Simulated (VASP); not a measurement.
# SiGe7 in VASP: further runs

Runs on SiGe7. Level: PBE. Tasks: single point.

All numbers are computed with VASP 6.6.1; they aren't measurements. Logs are shortened: lines on timing, memory, paths and dates and some standing lists are left out, and cuts for length are marked.

## (1) The cell of the first run

Symmetry: P-4m2, No. 115, tetragonal system. The conventional cell has a = 4.078 Å, b = 4.078 Å, c = 11.276 Å, α = 90.00°, β = 90.00°, γ = 90.00°. Within 3.2 Å of Si (site symmetry -4m2) lie 4 Ge at 2.45 Å. Within 3.2 Å of Ge (site symmetry 2mm) lie 2 Si at 2.45 Å and 2 Ge at 2.49 Å. Within 3.3 Å of Ge (site symmetry 2mm) lie 4 Ge at 2.49 Å. Ge (site symmetry 2mm) has 4 Ge at 2.49 Å within 3.3 Å. Within 3.3 Å of Ge (site symmetry -4m2) lie 4 Ge at 2.49 Å.

## (2) Single point, PBE

INCAR

```
ALGO = Normal
EDIFF = 1E-6
ENCUT = 520
GGA = PE
ISIF = 2
ISMEAR = 0
LASPH = True
LCHARG = False
LREAL = False
LWAVE = False
NBANDS = 61
NELM = 60
PREC = Accurate
SIGMA = 0.2
```

KPOINTS

```
k-points
0
Gamma
  4 4 2
```

POSCAR

```
SiGe7
1.0
    4.0776289772      0.0000000000      0.0000000000
    0.0000000000      4.0776289772      0.0000000000
    0.0000000000      0.0000000000     11.2759676865
Si Ge
1 7
Direct
    0.0000000000      0.0000000000      0.0000000000
    0.0000000000      0.5000000000      0.8800759088
    0.5000000000      0.5000000000      0.7529084885
    0.5000000000      0.0000000000      0.6264728018
    0.0000000000      0.0000000000      0.5000000000
    0.5000000000      0.0000000000      0.1199240912
    0.5000000000      0.5000000000      0.2470915115
    0.0000000000      0.5000000000      0.3735271982
```

Potentials or basis: VASP PAW PBE potentials, release 64 (Si, Ge_d).

Started as:

```sh
$ cat potpaw_PBE.64/Si/POTCAR potpaw_PBE.64/Ge_d/POTCAR > POTCAR
$ mpirun -np 1 vasp_std > vasp.out
```

OUTCAR:

```text
EDIFF = 1E-6
   ENCUT = 520
   GGA = PE
   ISIF = 2
   ISMEAR = 0
   LASPH = True
   LREAL = False
   NELM = 60
   PREC = Accurate

 ion  position               nearest neighbor table
   1  0.000  0.000  0.000-   2 2.45   6 2.45   2 2.45   6 2.45
   2  0.000  0.500  0.880-   1 2.45   1 2.45   3 2.49   3 2.49
   3  0.500  0.500  0.753-   4 2.49   4 2.49   2 2.49   2 2.49
   4  0.500  0.000  0.626-   3 2.49   3 2.49   5 2.49   5 2.49
   5  0.000  0.000  0.500-   4 2.49   8 2.49   8 2.49   4 2.49
   6  0.500  0.000  0.120-   1 2.45   1 2.45   7 2.49   7 2.49
   7  0.500  0.500  0.247-   8 2.49   8 2.49   6 2.49   6 2.49
   8  0.000  0.500  0.374-   7 2.49   7 2.49   5 2.49   5 2.49

  LATTYP: Found a simple tetragonal cell.
 ALAT       =     4.0776289772
 C/A-ratio  =     2.7653245917

  Lattice vectors:

 A1 = (   4.0776289772,   0.0000000000,   0.0000000000)
 A2 = (   0.0000000000,   4.0776289772,   0.0000000000)
 A3 = (   0.0000000000,   0.0000000000,  11.2759676865)

Analysis of symmetry for initial positions (statically):
=====================================================================
 Subroutine PRICEL returns:
 Original cell was already a primitive cell.

 Routine SETGRP: Setting up the symmetry group for a
 simple tetragonal supercell.

 Subroutine GETGRP returns: Found  8 space group operations
 (whereof  8 operations were pure point group operations)
 out of a pool of 16 trial point group operations.

The static configuration has the point symmetry D_2d.

Analysis of symmetry for dynamics (positions and initial velocities):
=====================================================================
 Subroutine PRICEL returns:
 Original cell was already a primitive cell.

 Routine SETGRP: Setting up the symmetry group for a
 simple tetragonal supercell.

 Subroutine GETGRP returns: Found  8 space group operations
 (whereof  8 operations were pure point group operations)
 out of a pool of 16 trial point group operations.

The dynamic configuration has the point symmetry D_2d.

 Subroutine INISYM returns: Found  8 space group operations
 (whereof  8 operations are pure point group operations),
 and found     1 'primitive' translations

----------------------------------------------------------------------------------------

                                     Primitive cell

  volume of cell :     187.4862

  direct lattice vectors                    reciprocal lattice vectors
     4.077628977  0.000000000  0.000000000     0.245240557  0.000000000  0.000000000
     0.000000000  4.077628977  0.000000000     0.000000000  0.245240557  0.000000000
     0.000000000  0.000000000 11.275967686     0.000000000  0.000000000  0.088684185

  length of vectors
     4.077628977  4.077628977 11.275967686     0.245240557  0.245240557  0.088684185

  position of ions in fractional coordinates (direct lattice)
     0.000000000  0.000000000  0.000000000
     0.000000000  0.500000000  0.880075909
     0.500000000  0.500000000  0.752908488
     0.500000000  0.000000000  0.626472802
     0.000000000  0.000000000  0.500000000
     0.500000000  0.000000000  0.119924091
     0.500000000  0.500000000  0.247091512
     0.000000000  0.500000000  0.373527198

  ion indices of the primitive-cell ions
   primitive index   ion index
                 1           1
                 2           2
                 3           3
                 4           4
                 5           5
                 6           6
                 7           7
                 8           8

----------------------------------------------------------------------------------------

 KPOINTS: k-points

Automatic generation of k-mesh.
 Grid dimensions read from file:
 generate k-points for:    4    4    2

 Generating k-lattice:

  Cartesian coordinates                     Fractional coordinates (reciprocal lattice)
     0.061310139  0.000000000  0.000000000     0.250000000  0.000000000  0.000000000
     0.000000000  0.061310139  0.000000000     0.000000000  0.250000000  0.000000000
     0.000000000  0.000000000  0.044342092     0.000000000  0.000000000  0.500000000

  Length of vectors
     0.061310139  0.061310139  0.044342092

  Shift w.r.t. Gamma in fractional coordinates (k-lattice)
     0.000000000  0.000000000  0.000000000

 Subroutine IBZKPT returns following result:
 ===========================================

 Found     12 irreducible k-points:

 Following reciprocal coordinates:
            Coordinates               Weight
  0.000000  0.000000  0.000000      1.000000
  0.250000  0.000000  0.000000      4.000000
  0.500000  0.000000  0.000000      2.000000
  0.250000  0.250000  0.000000      4.000000
  0.500000  0.250000  0.000000      4.000000
  0.500000  0.500000  0.000000      1.000000
  0.000000  0.000000  0.500000      1.000000
  0.250000  0.000000  0.500000      4.000000
  0.500000  0.000000  0.500000      2.000000
  0.250000  0.250000  0.500000      4.000000
[... 108 lines left out ...]
     60       9.2754      0.00000
     61       9.3563      0.00000

 k-point     4 :       0.2500    0.2500    0.0000
  band No.  band energies     occupation
      1     -20.0898      2.00000
      2     -20.0889      2.00000
      3     -20.0746      2.00000
      4     -20.0738      2.00000
      5     -20.0650      2.00000
      6     -20.0544      2.00000
[... 53 lines left out ...]
     60       9.3139      0.00000
     61       9.3390      0.00000

 k-point     5 :       0.5000    0.2500    0.0000
  band No.  band energies     occupation
      1     -20.0894      2.00000
      2     -20.0852      2.00000
      3     -20.0811      2.00000
      4     -20.0752      2.00000
      5     -20.0698      2.00000
      6     -20.0461      2.00000
[... 53 lines left out ...]
     60       9.4943      0.00000
     61      10.0602      0.00000

 k-point     6 :       0.5000    0.5000    0.0000
  band No.  band energies     occupation
      1     -20.0886      2.00000
      2     -20.0858      2.00000
      3     -20.0858      2.00000
      4     -20.0799      2.00000
      5     -20.0708      2.00000
      6     -20.0363      2.00000
[... 53 lines left out ...]
     60       9.3616      0.00000
     61       9.4276      0.00000

 k-point     7 :       0.0000    0.0000    0.5000
  band No.  band energies     occupation
      1     -20.0771      2.00000
      2     -20.0771      2.00000
      3     -20.0609      2.00000
      4     -20.0609      2.00000
      5     -20.0504      2.00000
      6     -20.0504      2.00000
[... 53 lines left out ...]
     60       8.2356      0.00000
     61       8.2427      0.00000

 k-point     8 :       0.2500    0.0000    0.5000
  band No.  band energies     occupation
      1     -20.0893      2.00000
      2     -20.0783      2.00000
      3     -20.0699      2.00000
      4     -20.0665      2.00000
      5     -20.0563      2.00000
      6     -20.0533      2.00000
[... 53 lines left out ...]
     60       8.5394      0.00000
     61       8.7201      0.00000

 k-point     9 :       0.5000    0.0000    0.5000
  band No.  band energies     occupation
      1     -20.0795      2.00000
      2     -20.0794      2.00000
      3     -20.0758      2.00000
      4     -20.0723      2.00000
      5     -20.0594      2.00000
      6     -20.0526      2.00000
[... 53 lines left out ...]
     60       8.5079      0.00000
     61       8.5305      0.00000

 k-point    10 :       0.2500    0.2500    0.5000
  band No.  band energies     occupation
      1     -20.0899      2.00000
      2     -20.0889      2.00000
      3     -20.0747      2.00000
      4     -20.0736      2.00000
      5     -20.0655      2.00000
      6     -20.0535      2.00000
[... 53 lines left out ...]
     60       9.1855      0.00000
     61       9.3407      0.00000

 k-point    11 :       0.5000    0.2500    0.5000
  band No.  band energies     occupation
      1     -20.0894      2.00000
      2     -20.0853      2.00000
      3     -20.0811      2.00000
      4     -20.0756      2.00000
      5     -20.0691      2.00000
      6     -20.0459      2.00000
[... 53 lines left out ...]
     60       9.4849      0.00000
     61       9.9766      0.00000

 k-point    12 :       0.5000    0.5000    0.5000
  band No.  band energies     occupation
      1     -20.0886      2.00000
      2     -20.0858      2.00000
      3     -20.0858      2.00000
      4     -20.0790      2.00000
      5     -20.0720      2.00000
      6     -20.0362      2.00000
[... 53 lines left out ...]
     60      12.0870      0.00000
     61      12.1163      0.00000

------------------------ aborting loop because EDIFF is reached ----------------------------------------

  FORCE on cell =-STRESS in cart. coord.  units (eV):
  Direction    XX          YY          ZZ          XY          YZ          ZX
  --------------------------------------------------------------------------------------
  -------------------------------------------------------------------------------------
  Total        0.1071708      0.1071708      0.0796542      0.0000000      0.0000000      0.0000000
  in kB        0.9158362      0.9158362      0.6806912      0.0000000      0.0000000      0.0000000
  external PRESSURE =       0.8374545 kB  Pullay stress =       0.0000000 kB

 VOLUME and BASIS-vectors are now :
 -----------------------------------------------------------------------------
  energy-cutoff  :      520.00
  volume of cell :      187.49
      direct lattice vectors                 reciprocal lattice vectors
     4.077628977  0.000000000  0.000000000     0.245240557  0.000000000  0.000000000
     0.000000000  4.077628977  0.000000000     0.000000000  0.245240557  0.000000000
     0.000000000  0.000000000 11.275967686     0.000000000  0.000000000  0.088684185

 POSITION                                       TOTAL-FORCE (eV/Angst)
 -----------------------------------------------------------------------------------
      0.00000      0.00000      0.00000         0.000000      0.000000      0.000000
      0.00000      2.03881      9.92371         0.000000     -0.000000     -0.038137
      2.03881      2.03881      8.48977         0.000000     -0.000000      0.012446
      2.03881      0.00000      7.06409        -0.000000     -0.000000      0.005363
      0.00000      0.00000      5.63798         0.000000      0.000000      0.000000
      2.03881      0.00000      1.35226         0.000000     -0.000000      0.038137
      2.03881      2.03881      2.78620         0.000000      0.000000     -0.012446
      0.00000      2.03881      4.21188        -0.000000     -0.000000     -0.005363
 -----------------------------------------------------------------------------------
    total drift:                                0.000000      0.000000      0.000000

  FREE ENERGIE OF THE ION-ELECTRON SYSTEM (eV)
  ---------------------------------------------------
  free  energy   TOTEN  =       -36.6458784350 eV

  energy  without entropy=      -36.6252217187  energy(sigma->0) =      -36.63555008
```

Run time: 82 s. Hardware: 1 thread of AMD EPYC 9R45 (Zen 5), shared host; peak memory 0.27 GiB.

What came out:

```
Free energy            : -36.6459 eV
Pressure               : 0.1 GPa
Largest force          : 0.038 eV/Å
Band gap on the k mesh : 0.10 eV
```

Forces in eV/Å, atoms in the order of the input:
```
Si   0.000  0.000  0.000
Ge   0.000  0.000 -0.038
Ge   0.000  0.000  0.012
Ge   0.000  0.000  0.005
Ge   0.000  0.000  0.000
Ge   0.000  0.000  0.038
Ge   0.000  0.000 -0.012
Ge   0.000  0.000 -0.005
```

A k mesh can miss the band edges.

## (3) Single point, PBE

This run uses another cell than the first one, of 23.39 Å³/atom.

INCAR

```
PREC = Accurate
ENCUT = 520
EDIFF = 1E-7
ISMEAR = 0
SIGMA = 0.2
LREAL = False
LASPH = True
NELM = 80
ALGO = Normal
ISIF = 2
LWAVE = False
LCHARG = False
GGA = PE
NBANDS = 61
```

KPOINTS

```
regular mesh
0
Gamma
  6 6 2
```

POSCAR

```
SiGe7
1.0
    4.0450014592      0.0000000000      0.0000000000
    0.0000000000      4.0450014592      0.0000000000
    0.0000000000      0.0000000000     11.4356486925
Si Ge
1 7
Direct
    1.0000000000      0.0000000000      0.0000000000
    0.0000000000      0.5000000000      0.8796842731
    0.5000000000      0.5000000000      0.7527965851
    0.5000000000      0.0000000000      0.6264673009
    1.0000000000      0.0000000000      0.5000000000
    0.5000000000      0.0000000000      0.1203157269
    0.5000000000      0.5000000000      0.2472034149
    0.0000000000      0.5000000000      0.3735326991
```

Potentials or basis: VASP PAW PBE potentials, release 64 (Si, Ge_d).

Started as:

```sh
$ cat potpaw_PBE.64/Si/POTCAR potpaw_PBE.64/Ge_d/POTCAR > POTCAR
$ mpirun -np 1 vasp_std > vasp.out
```

Wall time 2.2 min (1 thread of AMD EPYC 9R45 (Zen 5), shared host); peak memory 0.32 GiB.

It converged, with:

```
Free energy            : -36.9259 eV
Pressure               : 0.0 GPa
Largest force          : 0.006 eV/Å
Band gap on the k mesh : zero (filled and empty bands touch)
```

Forces on the atoms (eV/Å):
```
Si   0.000  0.000  0.000
Ge   0.000  0.000  0.006
Ge   0.000  0.000  0.002
Ge   0.000  0.000 -0.002
Ge   0.000  0.000  0.000
Ge   0.000  0.000 -0.006
Ge   0.000  0.000 -0.002
Ge   0.000  0.000  0.002
```

Stress tensor (GPa, compression positive):
```
 0.10  0.00  0.00
 0.00  0.10  0.00
 0.00  0.00 -0.19
```

Levels at points of the mesh, in eV from the Fermi level:
```csv
k point,band 47,band 48,band 49,band 50,band 51,band 52,band 53,band 54,band 55,band 56
"(0.00, 0.00, 0.00)",-1.88,-1.88,-0.07,-0.06,-0.04,-0.04,0.60,0.79,1.04,1.13
"(0.50, 0.00, 0.00)",-1.38,-1.37,-1.35,-1.31,-1.27,0.05,0.26,1.79,1.98,3.54
"(0.50, 0.50, 0.00)",-3.72,-2.98,-2.94,-2.94,-2.90,0.63,0.73,0.73,0.97,4.11
"(0.00, 0.00, 0.50)",-2.21,-0.92,-0.92,-0.79,-0.79,0.46,0.66,1.51,1.55,1.87
"(0.50, 0.00, 0.50)",-2.60,-1.70,-1.34,-1.31,-1.31,1.29,1.33,1.36,1.39,3.52
"(0.50, 0.50, 0.50)",-3.41,-3.35,-3.35,-3.34,-3.32,1.69,1.81,1.81,1.92,1.94
```

Caveat: semilocal functionals underestimate gaps, and a narrow one can read as zero.

## (4) Single point, PBE

INCAR

```
  ALGO = Normal
  EDIFF = 1E-6
  ENCUT = 520
  GGA = PE
  ISIF = 2
  ISMEAR = 0
  LASPH = True
  LCHARG = False
  LREAL = False
  LWAVE = False
  NBANDS = 61
  NELM = 100
  PREC = Accurate
  SIGMA = 0.2
```

KPOINTS

```
k-points
0
Gamma
  6 6 2
```

POSCAR

```
SiGe7
1.0
    4.0537909655     -0.0009436695      0.0004815230
   -0.0008707207      4.0480162928      0.0000078865
    0.0019027515      0.0001776331     11.4071653743
Si Ge
1 7
Direct
    0.9999267224     -0.0000688744      0.0000502750
   -0.0000964413      0.4999312203      0.8796569486
    0.4999658895      0.5001675076      0.7528932729
    0.5000880795      0.0001687697      0.6264104629
    1.0002179498     -0.0004133836      0.5000590455
    0.4998726833      0.0003125089      0.1202303189
    0.5000640481      0.5003101415      0.2472147044
   -0.0000389313      0.4995921100      0.3734849719
```

Started as:

```sh
$ cat potpaw_PBE.64/Si/POTCAR potpaw_PBE.64/Ge_d/POTCAR > POTCAR
$ mpirun -np 1 vasp_std > vasp.out
```

Run time: 7.6 min. Hardware: 1 thread of Intel Xeon Platinum 8124M at 3.00GHz (Skylake/Cascade Lake), shared host; peak memory 0.48 GiB.

It converged, with:

- Free energy: -36.9263 eV
- Pressure: 0.0 GPa
- Largest force: 0.005 eV/Å
- Band gap on the k mesh: 0.01 eV

Forces in eV/Å, atoms in the order of the input:
```
Si   0.000  0.001 -0.001
Ge   0.000  0.000  0.005
Ge   0.001  0.000 -0.003
Ge   0.002 -0.002  0.001
Ge  -0.003  0.002  0.000
Ge   0.001 -0.001 -0.004
Ge  -0.002 -0.002  0.003
Ge   0.003  0.002 -0.001
```

Stress tensor (GPa, compression positive):
```
-0.05  0.02 -0.01
 0.02  0.10  0.00
-0.01  0.00  0.00
```

Levels at points of the mesh, in eV from the valence-band top:
```csv
k point,band 48,band 49,band 50,band 51,band 52,band 53,band 54,band 55
"(0.00, 0.00, 0.00)",-1.84,-0.01,-0.01,0.00,0.01,0.63,0.82,1.07
"(0.50, 0.00, 0.00)",-1.30,-1.28,-1.27,-1.23,0.11,0.32,1.83,2.02
"(0.00, 0.50, 0.00)",-1.31,-1.28,-1.28,-1.24,0.09,0.30,1.81,2.00
"(0.50, 0.50, 0.00)",-2.92,-2.88,-2.87,-2.84,0.69,0.79,0.80,1.03
"(0.00, 0.00, 0.50)",-0.89,-0.88,-0.76,-0.74,0.49,0.69,1.55,1.59
"(0.50, 0.00, 0.50)",-1.66,-1.30,-1.27,-1.27,1.34,1.38,1.40,1.44
"(0.00, 0.50, 0.50)",-1.67,-1.31,-1.29,-1.28,1.33,1.36,1.38,1.42
"(0.50, 0.50, 0.50)",-3.29,-3.29,-3.28,-3.27,1.76,1.87,1.87,1.99
```

Caveat: the smearing spreads over this small gap. A k mesh can miss the band edges.

## (5) Summary

```csv
cell,k mesh,gap on the mesh (eV),pressure (GPa),largest force (eV/Å)
"a = 4.078, b = 4.078, c = 11.276 Å, 8 atoms, atomic positions A",4 × 4 × 2,0.10,0.1,0.04
"a = 4.045, b = 4.045, c = 11.436 Å, 8 atoms, atomic positions B",6 × 6 × 2,none,0.0,0.01
"a = 4.054, b = 4.048, c = 11.407 Å, 8 atoms, atomic positions C",6 × 6 × 2,0.01,0.0,0.01
```

Alike in all rows: task single point; level PBE; potentials or basis VASP PAW PBE potentials, release 64 (Si, Ge_d); no spin polarisation; cutoff (eV) 520; smearing gaussian 0.2 eV.

Caveats: semilocal functionals underestimate gaps, and a narrow one can read as zero (at least some runs); the smearing spreads over this small gap (at least some runs).

Absolute energies hang on the potentials; compare differences alone.
